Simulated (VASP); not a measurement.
# TiC (a.f) (Fm-3m) in VASP: single point with PBEsol

Aim: the single point of TiC (a.f) with PBEsol.

Program: VASP 6.6.1. These are calculated values, not measurements. Logs are shortened: lines on timing, memory, paths and dates and some standing lists are left out, and cuts for length are marked.

## (1) The cell of the first run

Symmetry: Fm-3m, No. 225, cubic system. Conventional cell: a = 4.293 Å, b = 4.293 Å, c = 4.293 Å, α = 90.00°, β = 90.00°, γ = 90.00°. Ti (site symmetry m-3m) has 6 C at 2.15 Å within 2.8 Å. C (site symmetry m-3m) has 6 Ti at 2.15 Å within 2.8 Å.

## (2) Single point, PBEsol

The input, INCAR:

```
SYSTEM = TiC
PREC = Accurate
ENCUT = 600
EDIFF = 1E-6
ISMEAR = 0
SIGMA = 0.1
LREAL = .FALSE.
LASPH = .TRUE.
NELM = 120
ALGO = Normal
ISIF = 2
LWAVE = .FALSE.
LCHARG = .FALSE.
GGA = PS
NBANDS = 15
GGA_COMPAT = .FALSE.
```

The input, KPOINTS:

```
Automatic mesh
0
G
  16 16 16
  0 0 0
```

The input, POSCAR:

```
TiC
1.0
    0.0000000000      2.1464557872      2.1464557872
    2.1464557872      0.0000000000      2.1464557872
    2.1464557872      2.1464557872      0.0000000000
Ti C
1 1
Direct
    0.0000000000      0.0000000000      0.0000000000
    0.5000000000      0.5000000000      0.5000000000
```

Potentials or basis: VASP PAW PBE potentials, release 64 (Ti_sv, C).

Run with:

```bash
cat potpaw_PBE.64/Ti_sv/POTCAR potpaw_PBE.64/C/POTCAR > POTCAR
mpirun -np 1 vasp_std > vasp.out
```

OUTCAR:

```text
SYSTEM = TiC
   PREC = Accurate
   ENCUT = 600
   EDIFF = 1E-6
   ISMEAR = 0
   LREAL = .FALSE.
   LASPH = .TRUE.
   NELM = 120
   ISIF = 2
   GGA = PS

 ion  position               nearest neighbor table
   1  0.000  0.000  0.000-   2 2.15   2 2.15   2 2.15   2 2.15   2 2.15   2 2.15
   2  0.500  0.500  0.500-   1 2.15   1 2.15   1 2.15   1 2.15   1 2.15   1 2.15

  LATTYP: Found a face centered cubic cell.
 ALAT       =     4.2929115744

  Lattice vectors:

 A1 = (   0.0000000000,   2.1464557872,   2.1464557872)
 A2 = (   2.1464557872,   0.0000000000,   2.1464557872)
 A3 = (   2.1464557872,   2.1464557872,   0.0000000000)

Analysis of symmetry for initial positions (statically):
=====================================================================
 Subroutine PRICEL returns:
 Original cell was already a primitive cell.

 Routine SETGRP: Setting up the symmetry group for a
 face centered cubic supercell.

 Subroutine GETGRP returns: Found 48 space group operations
 (whereof 48 operations were pure point group operations)
 out of a pool of 48 trial point group operations.

The static configuration has the point symmetry O_h .

Analysis of symmetry for dynamics (positions and initial velocities):
=====================================================================
 Subroutine PRICEL returns:
 Original cell was already a primitive cell.

 Routine SETGRP: Setting up the symmetry group for a
 face centered cubic supercell.

 Subroutine GETGRP returns: Found 48 space group operations
 (whereof 48 operations were pure point group operations)
 out of a pool of 48 trial point group operations.

The dynamic configuration has the point symmetry O_h .

 Subroutine INISYM returns: Found 48 space group operations
 (whereof 48 operations are pure point group operations),
 and found     1 'primitive' translations

----------------------------------------------------------------------------------------

                                     Primitive cell

  volume of cell :      19.7786

  direct lattice vectors                    reciprocal lattice vectors
     0.000000000  2.146455787  2.146455787    -0.232942138  0.232942138  0.232942138
     2.146455787  0.000000000  2.146455787     0.232942138 -0.232942138  0.232942138
     2.146455787  2.146455787  0.000000000     0.232942138  0.232942138 -0.232942138

  length of vectors
     3.035546885  3.035546885  3.035546885     0.403467618  0.403467618  0.403467618

[... 78 lines left out ...]
   ENCUT  =  600.0 eV  44.10 Ry    6.64 a.u.   6.06  6.06  6.06*2*pi/ulx,y,z
   NELM   =    120;   NELMIN=  2; NELMDL= -5     # of ELM steps
   EDIFF  = 0.1E-05   stopping-criterion for ELM
   LREAL  =      F    real-space projection
[... 7 lines left out ...]
   TEBEG  =    0.0;   TEEND  =   0.0 temperature during run
   PSTRESS=    0.0 pullay stress
   NELECT =      16.0000    total number of electrons
   NUPDOWN=      -1.0000    fix difference up-down
   EMIN   =  10.00;   EMAX   =-10.00  energy-range for DOS
   EFERMI =   0.00;   METHOD = LEGACY
   ISMEAR =     0;   SIGMA  =   0.10  broadening in eV -4-tet -1-fermi 0-gaus
   EFERMI_NEDOS =   21; number of points for ismear=-14 and -15
   IALGO  =     38    algorithm
   IMIX   =      4    mixing-type and parameters
     AMIX     =   0.40;   BMIX     =  1.00
     AMIX_MAG =   1.60;   BMIX_MAG =  1.00
  volume/ion in A,a.u.               =       9.89        66.74
  Fermi-wavevector in a.u.,A,eV,Ry     =   1.525397  2.882582 31.658525  2.326836
  Thomas-Fermi vector in A             =   2.633573
   LORBIT       =      0    0 simple, 1 ext, 2 COOP (PROOUT), +10 PAW based schemes
   GGA     = PS    functional components
   LHFCALC =     F    Hartree Fock is set to
   AEXX    =    0.0000 exact exchange contribution
   IVDW    =     0    specifies the selected vdW correction
   LEPSILON=     F    determine dielectric tensor
   LRPA    =     F    only Hartree local field effects (RPA)
 non-spin polarized calculation
 Gauss-broadening in eV      SIGMA  =   0.10
  energy-cutoff  :      600.00
  volume of cell :       19.78
 maximum number of plane-waves:       684
   NGX = 13   NGY = 13   NGZ = 13

 number of electron      16.0000003 magnetization

 Free energy of the ion-electron system (eV)
  ---------------------------------------------------
  ext. energy  EPLUGINS =         0.00000000
  ---------------------------------------------------
  free energy    TOTEN  =       -19.80274002 eV

  energy without entropy =      -19.80079238  energy(sigma->0) =      -19.80176620

 E-fermi :   9.6075     XC(G=0): -12.9996

 val. band max:        9.5970108731   @ k =   0.1250   0.1250   0.0000
 cond. band min:       9.6087737135   @ k =   0.1250   0.0625   0.0000
 fundamental gap:      0.0117628403
 Fermi energy:         9.6075310385

 k-point     1 :       0.0000    0.0000    0.0000
  band No.  band energies     occupation
      1     -46.6329      2.00000
      2     -22.7452      2.00000
      3     -22.7452      2.00000
      4     -22.7452      2.00000
      5      -2.8732      2.00000
      6      10.2915      0.00000
      7      10.2915      0.00000
      8      10.2915      0.00000
      9      11.3568      0.00000
     10      11.3568      0.00000
     11      11.3568      0.00000
     12      11.4022      0.00000
     13      11.4022      0.00000
     14      20.4942      0.00000
[... 401 lines left out ...]
      2     -22.7981      2.00000
      3     -22.7598      2.00000
      4     -22.7465      2.00000
      5      -2.6302      2.00000
      6       9.3878      1.99812
      7       9.5601      1.49790
      8       9.5937      1.15469
      9      10.4075      0.00000
     10      11.0328      0.00000
     11      11.9556      0.00000
     12      12.5520      0.00000
     13      13.4406      0.00000
     14      20.8932      0.00000
     15      23.7737      0.00000

 [... further k-points ...]
[... 5 lines left out ...]
  --------------------------------------------------------------------------------------
  -------------------------------------------------------------------------------------
  Total        0.0295871      0.0295871      0.0295871     -0.0000000     -0.0000000      0.0000000
  in kB        2.3967197      2.3967197      2.3967197     -0.0000000     -0.0000000      0.0000000
  external PRESSURE =       2.3967197 kB  Pullay stress =       0.0000000 kB

 VOLUME and BASIS-vectors are now :
 -----------------------------------------------------------------------------
  energy-cutoff  :      600.00
  volume of cell :       19.78
      direct lattice vectors                 reciprocal lattice vectors
     0.000000000  2.146455787  2.146455787    -0.232942138  0.232942138  0.232942138
     2.146455787  0.000000000  2.146455787     0.232942138 -0.232942138  0.232942138
     2.146455787  2.146455787  0.000000000     0.232942138  0.232942138 -0.232942138

 POSITION                                       TOTAL-FORCE (eV/Angst)
 -----------------------------------------------------------------------------------
      0.00000      0.00000      0.00000         0.000000      0.000000      0.000000
      2.14646      2.14646      2.14646        -0.000000     -0.000000     -0.000000
 -----------------------------------------------------------------------------------
    total drift:                                0.000000     -0.000000     -0.000000

  FREE ENERGIE OF THE ION-ELECTRON SYSTEM (eV)
  ---------------------------------------------------
  free  energy   TOTEN  =       -19.8027400218 eV

  energy  without entropy=      -19.8007923775  energy(sigma->0) =      -19.80176620
```

OSZICAR:

```text
N       E                     dE             d eps       ncg     rms          rms(c)
DAV:   1     0.124425996588E+03    0.12443E+03   -0.86106E+03  4350   0.142E+03
DAV:   2    -0.169504426414E+02   -0.14138E+03   -0.13224E+03  4672   0.353E+02
DAV:   3    -0.249134860006E+02   -0.79630E+01   -0.78308E+01  5651   0.803E+01
DAV:   4    -0.251532080062E+02   -0.23972E+00   -0.23948E+00  5384   0.129E+01
DAV:   5    -0.251601512579E+02   -0.69433E-02   -0.69425E-02  5754   0.185E+00    0.190E+01
DAV:   6    -0.203301911215E+02    0.48300E+01   -0.10991E+01  6188   0.562E+01    0.655E+00
DAV:   7    -0.198387930374E+02    0.49140E+00   -0.18551E+00  5089   0.192E+01    0.518E+00
DAV:   8    -0.198058231722E+02    0.32970E-01   -0.11748E-01  5051   0.419E+00    0.273E+00
DAV:   9    -0.198071887297E+02   -0.13656E-02   -0.73407E-02  5711   0.313E+00    0.929E-01
DAV:  10    -0.198041206275E+02    0.30681E-02   -0.95819E-03  5588   0.147E+00    0.578E-01
DAV:  11    -0.198027759856E+02    0.13446E-02   -0.27151E-03  5037   0.735E-01    0.874E-02
DAV:  12    -0.198027459883E+02    0.29997E-04   -0.23562E-04  4966   0.169E-01    0.346E-02
DAV:  13    -0.198027402696E+02    0.57187E-05   -0.13476E-05  5491   0.343E-02    0.416E-03
DAV:  14    -0.198027400218E+02    0.24789E-06   -0.46599E-07  3586   0.964E-03
   1 F= -.19802740E+02 E0= -.19801766E+02  d E =-.194764E-02
```

It took 23 s on 1 thread of Intel Xeon Platinum 8488C (Sapphire Rapids), shared host; peak memory 0.18 GiB.

Results:

* Free energy: -19.8027 eV
* Pressure: 0.2 GPa
* Band gap on the k mesh: zero (band 8 reaches 10.29 eV, above the bottom of band 9 at 9.21 eV)

Levels at points of the mesh, in eV from the Fermi level:
```
           k point  band 5  band 6  band 7  band 8  band 9  band 10  band 11  band 12
(0.00, 0.00, 0.00)  -12.48    0.68    0.68    0.68    1.75     1.75     1.75     1.79
(0.50, 0.00, 0.00)   -8.83   -5.99   -2.97   -2.97    3.04     3.04     4.27     8.32
(0.50, 0.50, 0.00)  -10.16   -3.45   -1.74    0.01    0.01     2.85     3.67     3.67
```

Caveat: the PAW data sets were made with another functional, which shifts forces and pressure a little.
